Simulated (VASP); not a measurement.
# MgO (Fm-3m) in VASP: single point with r2SCAN+rVV10

Aim: the single point of MgO with r2SCAN+rVV10.

Program: VASP 6.6.1. These are calculated values, not measurements. Logs are shortened: lines on timing, memory, paths and dates and some standing lists are left out, and cuts for length are marked.

**1. The cell of the first run**

Symmetry: Fm-3m, No. 225, cubic system. The conventional cell has a = 4.198 Å, b = 4.198 Å, c = 4.198 Å, α = 90.00°, β = 90.00°, γ = 90.00°. Within 2.8 Å of Mg (site symmetry m-3m) lie 6 O at 2.10 Å. Within 2.8 Å of O (site symmetry m-3m) lie 6 Mg at 2.10 Å.

**2. Single point, r2SCAN+rVV10**

The input, POSCAR:

```
MgO
1.0
    0.0000000000      2.0992477386      2.0992477386
    2.0992477386      0.0000000000      2.0992477386
    2.0992477386      2.0992477386      0.0000000000
Mg O
1 1
Direct
    0.0000000000      0.0000000000      0.0000000000
    0.5000000000      0.5000000000      0.5000000000
```

The input, INCAR.step1:

```
PREC = Accurate
ENCUT = 920
ISMEAR = 0
SIGMA = 0.02
LREAL = F
LASPH = T
NELM = 120
NBANDS = 15
GGA = PE
ALGO = Normal
EDIFF = 1E-5
LWAVE = T
LCHARG = F
GGA_COMPAT = F
```

The input, INCAR.step2:

```
PREC = Accurate
ENCUT = 920
EDIFF = 1E-6
ISMEAR = 0
SIGMA = 0.02
LREAL = F
LASPH = T
NELM = 120
ALGO = Normal
ISIF = 2
LWAVE = F
LCHARG = F
METAGGA = R2SCAN
LMIXTAU = T
LUSE_VDW = T
IVDW_NL = 2
BPARAM = 11.95
CPARAM = 0.0093
NBANDS = 15
ISTART = 1
GGA_COMPAT = F
```

The input, KPOINTS:

```
regular mesh
0
Gamma
  10 10 10
```

Potentials or basis: VASP PAW PBE potentials, release 64 (Mg_sv, O).

On the command line:

```sh
> cat potpaw_PBE.64/Mg_sv/POTCAR potpaw_PBE.64/O/POTCAR > POTCAR
> cp INCAR.step1 INCAR
> mpirun -np 1 vasp_std > vasp.out
> cp INCAR.step2 INCAR
> mpirun -np 1 vasp_std > vasp.out
```

OUTCAR:

```text
PREC = Accurate
   ENCUT = 920
   EDIFF = 1E-6
   ISMEAR = 0
   LREAL = F
   LASPH = T
   NELM = 120
   ISIF = 2
   METAGGA = R2SCAN
   IVDW_NL = 2
   BPARAM = 11.95
   ISTART = 1

 ion  position               nearest neighbor table
   1  0.000  0.000  0.000-   2 2.10   2 2.10   2 2.10   2 2.10   2 2.10   2 2.10
   2  0.500  0.500  0.500-   1 2.10   1 2.10   1 2.10   1 2.10   1 2.10   1 2.10

  LATTYP: Found a face centered cubic cell.
 ALAT       =     4.1984954772

  Lattice vectors:

 A1 = (   0.0000000000,   2.0992477386,   2.0992477386)
 A2 = (   2.0992477386,   0.0000000000,   2.0992477386)
 A3 = (   2.0992477386,   2.0992477386,   0.0000000000)

Analysis of symmetry for initial positions (statically):
=====================================================================
 Subroutine PRICEL returns:
 Original cell was already a primitive cell.

 Routine SETGRP: Setting up the symmetry group for a
 face centered cubic supercell.

 Subroutine GETGRP returns: Found 48 space group operations
 (whereof 48 operations were pure point group operations)
 out of a pool of 48 trial point group operations.

The static configuration has the point symmetry O_h .

Analysis of symmetry for dynamics (positions and initial velocities):
=====================================================================
 Subroutine PRICEL returns:
 Original cell was already a primitive cell.

 Routine SETGRP: Setting up the symmetry group for a
 face centered cubic supercell.

 Subroutine GETGRP returns: Found 48 space group operations
 (whereof 48 operations were pure point group operations)
 out of a pool of 48 trial point group operations.

The dynamic configuration has the point symmetry O_h .

 Subroutine INISYM returns: Found 48 space group operations
 (whereof 48 operations are pure point group operations),
 and found     1 'primitive' translations

----------------------------------------------------------------------------------------

                                     Primitive cell

  volume of cell :      18.5021

  direct lattice vectors                    reciprocal lattice vectors
     0.000000000  2.099247739  2.099247739    -0.238180559  0.238180559  0.238180559
     2.099247739  0.000000000  2.099247739     0.238180559 -0.238180559  0.238180559
     2.099247739  2.099247739  0.000000000     0.238180559  0.238180559 -0.238180559

  length of vectors
     2.968784623  2.968784623  2.968784623     0.412540830  0.412540830  0.412540830

  position of ions in fractional coordinates (direct lattice)
     0.000000000  0.000000000  0.000000000
     0.500000000  0.500000000  0.500000000

  ion indices of the primitive-cell ions
   primitive index   ion index
                 1           1
                 2           2

----------------------------------------------------------------------------------------

 KPOINTS: regular mesh

Automatic generation of k-mesh.
 Grid dimensions read from file:
 generate k-points for:   10   10   10

 Generating k-lattice:

  Cartesian coordinates                     Fractional coordinates (reciprocal lattice)
    -0.023818056  0.023818056  0.023818056     0.100000000  0.000000000  0.000000000
     0.023818056 -0.023818056  0.023818056     0.000000000  0.100000000  0.000000000
     0.023818056  0.023818056 -0.023818056     0.000000000  0.000000000  0.100000000

  Length of vectors
     0.041254083  0.041254083  0.041254083

  Shift w.r.t. Gamma in fractional coordinates (k-lattice)
     0.000000000  0.000000000  0.000000000

 Subroutine IBZKPT returns following result:
 ===========================================

 Found     47 irreducible k-points:

 Following reciprocal coordinates:
            Coordinates               Weight
  0.000000  0.000000  0.000000      1.000000
  0.100000  0.000000  0.000000      8.000000
  0.200000  0.000000  0.000000      8.000000
  0.300000  0.000000  0.000000      8.000000
  0.400000  0.000000  0.000000      8.000000
  0.500000  0.000000  0.000000      4.000000
[... 16 lines left out ...]
  0.300000  0.300000  0.000000      6.000000
  0.400000  0.300000  0.000000     24.000000
 [... further k-points ...]
   k-points           NKPTS =     47   k-points in BZ     NKDIM =     47   number of bands    NBANDS=     15
   number of dos      NEDOS =    301   number of ions     NIONS =      2
   total plane-waves  NPLWV =  27000
   dimension x,y,z NGX =    30 NGY =   30 NGZ =   30
   dimension x,y,z NGXF=    60 NGYF=   60 NGZF=   60
   ions per type =               1   1
   NGX,Y,Z   is equivalent  to a cutoff of  16.80, 16.80, 16.80 a.u.
   NGXF,Y,Z  is equivalent  to a cutoff of  33.60, 33.60, 33.60 a.u.
 SYSTEM =  unknown system
   PREC   = accura    normal or accurate (medium, high low for compatibility)
   ISTART =      1    job   : 0-new  1-cont  2-samecut
   ICHARG =      0    charge: 1-file 2-atom 10-const
   ISPIN  =      1    spin polarized calculation?
   LNONCOLLINEAR =      F non collinear calculations
   LSORBIT =      F    spin-orbit coupling
   LASPH  =      T    aspherical Exc in radial PAW
   ENCUT  =  920.0 eV  67.62 Ry    8.22 a.u.   7.34  7.34  7.34*2*pi/ulx,y,z
   NELM   =    120;   NELMIN=  2; NELMDL=  0     # of ELM steps
   EDIFF  = 0.1E-05   stopping-criterion for ELM
   LREAL  =      F    real-space projection
   EDIFFG = 0.1E-04   stopping-criterion for IOM
   NSW    =      0    number of steps for IOM
   IBRION =     -1    ionic relax: 0-MD 1-quasi-New 2-CG
   NFREE  =      0    steps in history (QN), initial steepest desc. (CG)
   ISIF   =      2    stress and relaxation
   ISYM   =      2    0-nonsym 1-usesym 2-fastsym
   POTIM  = 0.5000    time-step for ionic-motion
   TEBEG  =    0.0;   TEEND  =   0.0 temperature during run
   PSTRESS=    0.0 pullay stress
   NELECT =      16.0000    total number of electrons
   NUPDOWN=      -1.0000    fix difference up-down
   EMIN   =  10.00;   EMAX   =-10.00  energy-range for DOS
   EFERMI =   0.00;   METHOD = LEGACY
   ISMEAR =     0;   SIGMA  =   0.02  broadening in eV -4-tet -1-fermi 0-gaus
   EFERMI_NEDOS =   21; number of points for ismear=-14 and -15
   IALGO  =     38    algorithm
   IMIX   =      4    mixing-type and parameters
     AMIX     =   0.40;   BMIX     =  1.00
     AMIX_MAG =   1.60;   BMIX_MAG =  1.00
  volume/ion in A,a.u.               =       9.25        62.43
  Fermi-wavevector in a.u.,A,eV,Ry     =   1.559700  2.947406 33.098414  2.432665
  Thomas-Fermi vector in A             =   2.663020
   LORBIT       =      0    0 simple, 1 ext, 2 COOP (PROOUT), +10 PAW based schemes
   METAGGA = R2SCAN    functional components
   LHFCALC =     F    Hartree Fock is set to
   AEXX    =    0.0000 exact exchange contribution
   IVDW_NL    =     2    kernel type
   BPARAM     =11.9500
   IVDW    =     0    specifies the selected vdW correction
   LEPSILON=     F    determine dielectric tensor
   LRPA    =     F    only Hartree local field effects (RPA)
 non-spin polarized calculation
 Gauss-broadening in eV      SIGMA  =   0.02
  energy-cutoff  :      920.00
  volume of cell :       18.50
 maximum number of plane-waves:      1211
 NGX is ok and might be reduce to    30

 number of electron      16.0000000 magnetization

 Free energy of the ion-electron system (eV)
  ---------------------------------------------------
  ext. energy  EPLUGINS =         0.00000000
  ---------------------------------------------------
  free energy    TOTEN  =       -15.67958601 eV

  energy without entropy =      -15.67958601  energy(sigma->0) =      -15.67958601

 E-fermi :   2.8937     XC(G=0): -12.1376

 val. band max:        2.5622526520   @ k =   0.0000   0.0000   0.0000
 cond. band min:       8.2612982202   @ k =   0.0000   0.0000   0.0000
 fundamental gap:      5.6990455681
 Fermi energy:         2.8937476403

 k-point     1 :       0.0000    0.0000    0.0000
  band No.  band energies     occupation
      1     -72.3220      2.00000
      2     -37.4104      2.00000
      3     -37.4104      2.00000
      4     -37.4104      2.00000
      5     -15.6788      2.00000
      6       2.5623      2.00000
      7       2.5623      2.00000
      8       2.5623      2.00000
      9       8.2613      0.00000
     10      19.4391      0.00000
     11      19.4391      0.00000
     12      19.4391      0.00000
     13      23.5452      0.00000
     14      25.4319      0.00000
     15      25.4319      0.00000

 k-point     2 :       0.1000    0.0000    0.0000
  band No.  band energies     occupation
      1     -72.3211      2.00000
      2     -37.4190      2.00000
      3     -37.4112      2.00000
      4     -37.4112      2.00000
      5     -15.5698      2.00000
      6       1.9303      2.00000
      7       2.4913      2.00000
      8       2.4913      2.00000
      9       8.8766      0.00000
     10      18.1829      0.00000
     11      19.6971      0.00000
     12      19.6971      0.00000
     13      24.7504      0.00000
     14      24.7504      0.00000
     15      25.2806      0.00000

 k-point     3 :       0.2000    0.0000    0.0000
  band No.  band energies     occupation
      1     -72.3188      2.00000
      2     -37.4415      2.00000
      3     -37.4133      2.00000
      4     -37.4133      2.00000
      5     -15.2714      2.00000
      6       0.6036      2.00000
      7       2.3114      2.00000
      8       2.3114      2.00000
      9      10.0888      0.00000
     10      16.6739      0.00000
     11      20.2372      0.00000
     12      20.2372      0.00000
     13      24.0614      0.00000
     14      24.0614      0.00000
     15      26.5214      0.00000
[... 343 lines left out ...]
 k-point    23 :       0.3000    0.3000    0.0000
  band No.  band energies     occupation
      1     -72.3144      2.00000
      2     -37.4613      2.00000
      3     -37.4294      2.00000
      4     -37.4294      2.00000
      5     -14.6854      2.00000
      6      -0.6098      2.00000
      7       1.6011      2.00000
      8       1.6011      2.00000
      9      12.5134      0.00000
     10      13.9201      0.00000
     11      18.3396      0.00000
     12      21.9058      0.00000
     13      21.9058      0.00000
     14      28.2004      0.00000
     15      31.8036      0.00000

 k-point    24 :       0.4000    0.3000    0.0000
  band No.  band energies     occupation
      1     -72.3127      2.00000
      2     -37.4720      2.00000
      3     -37.4350      2.00000
      4     -37.4325      2.00000
      5     -14.4445      2.00000
      6      -1.0449      2.00000
      7       1.2323      2.00000
      8       1.4485      2.00000
      9      13.2349      0.00000
     10      13.7210      0.00000
     11      17.4797      0.00000
     12      22.2055      0.00000
     13      22.4243      0.00000
     14      29.0084      0.00000
     15      31.3005      0.00000

 [... further k-points ...]
[... 5 lines left out ...]
  --------------------------------------------------------------------------------------
  -------------------------------------------------------------------------------------
  Total        0.0114455      0.0114455      0.0114455      0.0000000      0.0000000     -0.0000000
  in kB        0.9911154      0.9911154      0.9911154      0.0000000      0.0000000     -0.0000000
  external PRESSURE =       0.9911154 kB  Pullay stress =       0.0000000 kB

 VOLUME and BASIS-vectors are now :
 -----------------------------------------------------------------------------
  energy-cutoff  :      920.00
  volume of cell :       18.50
      direct lattice vectors                 reciprocal lattice vectors
     0.000000000  2.099247739  2.099247739    -0.238180559  0.238180559  0.238180559
     2.099247739  0.000000000  2.099247739     0.238180559 -0.238180559  0.238180559
     2.099247739  2.099247739  0.000000000     0.238180559  0.238180559 -0.238180559

 POSITION                                       TOTAL-FORCE (eV/Angst)
 -----------------------------------------------------------------------------------
      0.00000      0.00000      0.00000         0.000000     -0.000000     -0.000000
      2.09925      2.09925      2.09925        -0.000000      0.000000      0.000000
 -----------------------------------------------------------------------------------
    total drift:                                0.000000      0.000000      0.000000

  FREE ENERGIE OF THE ION-ELECTRON SYSTEM (eV)
  ---------------------------------------------------
  free  energy   TOTEN  =       -15.6795860064 eV

  energy  without entropy=      -15.6795860064  energy(sigma->0) =      -15.67958601
```

Wall time 4 min (1 thread of Intel Xeon Platinum 8259CL at 2.50GHz (Skylake/Cascade Lake), shared host); peak memory 0.29 GiB.

What came out:

```yaml
Free_energy: -15.6796 eV
Pressure: 0.1 GPa
Band_gap_on_the_k_mesh: 5.70 eV
```

Caveat: the PAW data sets were made with another functional, which shifts forces and pressure a little.
